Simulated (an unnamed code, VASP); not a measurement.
**Pt: VASP beside the unnamed code**

```
Pt
1.0
    -1.51167    1.51167    1.66284
     1.51167   -1.51167    1.66284
     1.51167    1.51167   -1.66284
Pt
1
Direct
  0.00000 0.00000 0.00000
```

Alike in both runs: task single point; functional PBEsol; k mesh 30 × 30 × 30; occupations gaussian, width 0.15 eV; no spin polarisation.

|  | VASP | unnamed code |
| --- | --- | --- |
| version | VASP 6.6.1 | unnamed code |
| potentials or method | VASP PAW PBE potentials, release 64 (Pt) | scalar-relativistic, plane waves, PAW |
| plane-wave cutoff (eV) | 520 | 420 |
| valence electrons in the cell | 10 | 18 |

The unnamed code gave:

| Property | Result |
| --- | --- |
| gap on the k mesh at the Fermi level (eV) | none |
| pressure (GPa) | -0.4 |
| traceless stress, the component that is largest in VASP (GPa) | 4.44 |

Task: Estimate VASP's values.

Result: gap on the k mesh at the Fermi level (eV): none; pressure (GPa): -0.7; traceless stress, the component that is largest in VASP (GPa): 4.45.

VASP's potentials were made for PBE, not for PBEsol. A gap of «none» marks a metal or a gap that the smearing closes. VASP's potentials hold 10 valence electrons a cell and the unnamed code's 18, so a difference there can come from the potentials and not from the codes.

Spin-orbit coupling is off throughout.

Cost of the runs:

- unnamed code: 28 s of wall time on 1 thread of an Arm Neoverse V1, started by `dft run input.yaml --threads 1 --pin off --max-ram 2560MiB --backend cpu --events-out ev --progress --plain --runs-dir out`.

Each time is that of a single run on a host shared with other jobs, which can slow it. A time includes anything else that the run computed. The unnamed code was a development build.
